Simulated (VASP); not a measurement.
Wanted: the native input for a VASP 6.6.1 run.

| Item | Value |
| --- | --- |
| Task | single point |
| Functional | r2SCAN |
| Potentials or basis | VASP PAW PBE potentials, release 64 (Ti_sv) |
| Cutoff | 520 eV |
| k mesh | 20 × 20 × 20 |
| Occupations | gaussian, width 0.15 eV |
| Spin | no spin polarisation |
| Dipole correction | no |
| Further INCAR settings | ALGO = Normal; EDIFF = 1e-07; NBANDS = 12 |

Crystal: Ti.

```xyz
1
Lattice="0.0000 1.9285 1.9792 1.9285 0.0000 1.9792 1.9285 1.9285 0.0000" Properties=species:S:1:pos:R:3 pbc="T T T"
Ti    0.0000    0.0000    0.0000
```

This cell differs from its parent crystal: strain -0.050 along x and y, -0.025 along z.

These files were run (other wordings do the same):

POSCAR

```
Ti
1.0
    0.0000000000      1.9285000000      1.9792500000
    1.9285000000      0.0000000000      1.9792500000
    1.9285000000      1.9285000000      0.0000000000
Ti
1
Direct
    0.0000000000      0.0000000000      0.0000000000
```

INCAR.step1

```
SYSTEM = Ti
PREC = Accurate
ENCUT = 520
ISMEAR = 0
SIGMA = 0.15
LREAL = .False.
LASPH = .True.
NELM = 60
NBANDS = 12
GGA = PE
ALGO = Normal
EDIFF = 1E-4
LWAVE = .True.
LCHARG = .False.
```

INCAR.step2

```
SYSTEM = Ti
PREC = Accurate
ENCUT = 520
EDIFF = 1E-7
ISMEAR = 0
SIGMA = 0.15
LREAL = .False.
LASPH = .True.
NELM = 60
ALGO = Normal
ISIF = 2
LWAVE = .False.
LCHARG = .False.
METAGGA = R2SCAN
LMIXTAU = .True.
NBANDS = 12
ISTART = 1
```

KPOINTS

```
regular mesh
0
Gamma
  20 20 20
  0 0 0
```

Potentials or basis: VASP PAW PBE potentials, release 64 (Ti_sv).

The run is started by

```sh
$ cat potpaw_PBE.64/Ti_sv/POTCAR > POTCAR
$ cp INCAR.step1 INCAR
$ mpirun -np 1 vasp_std > vasp.out
$ cp INCAR.step2 INCAR
$ mpirun -np 1 vasp_std > vasp.out
```

It gave:

```
Pressure               : 24.5 GPa
Band gap on the k mesh : zero (bands 6 and 7 overlap by 1.58 eV)
```

Caveat: the cell differs from its parent crystal (strain -0.050 along x and y, -0.025 along z); the cell stands under pressure; the PAW data sets were made with another functional, which shifts forces and pressure a little.

Run time: 7.7 min on 1 thread of Intel(R) Xeon(R) Platinum 8375C CPU @ 2.90GHz (Ice Lake) (shared host), peak memory 0.23 GiB.
